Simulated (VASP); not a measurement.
A run of VASP 6.6.1:

File POSCAR:

```
MgCdTeS
1.0
    4.2073703255      0.0000000000      0.0000000000
   -2.1036851628      3.6436895850      0.0000000000
    0.0000000000      0.0000000000      7.0077020203
Mg Cd Te S
1 1 1 1
Direct
    0.3333333333      0.6666666667      0.9613020982
    0.0000000000      0.0000000000      0.4380824162
    0.6666666667      0.3333333333      0.6491489587
    0.0000000000      0.0000000000      0.0806645169
```

File INCAR.step1:

```
ALGO = Normal ; EDIFF = 1E-6
ENCUT = 520 ; GGA = PE
GGA_COMPAT = F ; ISIF = 2
ISMEAR = 0 ; LASPH = T
LCHARG = T ; LORBIT = 11
LREAL = F ; LWAVE = F
NBANDS = 21 ; NEDOS = 2001
NELM = 120 ; PREC = Accurate
SIGMA = 0.02
```

KPOINTS.step1

```
k-points
0
Gamma
  6 6 4
```

INCAR.step2

```
ALGO = Normal ; EDIFF = 1E-6
ENCUT = 520 ; GGA = PE
GGA_COMPAT = F ; ICHARG = 11
ISIF = 2 ; ISMEAR = -5
LASPH = T ; LCHARG = F
LORBIT = 11 ; LREAL = F
LWAVE = F ; NEDOS = 2001
NELM = 120 ; PREC = Accurate
SIGMA = 0.02
```

File KPOINTS.step2:

```
k-points
0
Gamma
  9 9 6
```

Potentials or basis: VASP PAW PBE potentials, release 64 (Mg, Cd, Te, S).

Launch:

```bash
$ cat potpaw_PBE.64/Mg/POTCAR potpaw_PBE.64/Cd/POTCAR potpaw_PBE.64/Te/POTCAR potpaw_PBE.64/S/POTCAR > POTCAR
$ cp INCAR.step1 INCAR
$ cp KPOINTS.step1 KPOINTS
$ mpirun -np 1 vasp_std > vasp.out
$ cp INCAR.step2 INCAR
$ cp KPOINTS.step2 KPOINTS
$ mpirun -np 1 vasp_std > vasp.out
```

Hardware: 1 thread of Intel Xeon 8259CL, on a shared host.

**Question.** How long does it take, and how much memory?

**Answer.** Run time: 3 min on 1 thread of Intel Xeon 8259CL (shared host), peak memory 0.32 GiB. Counts: k points 62.
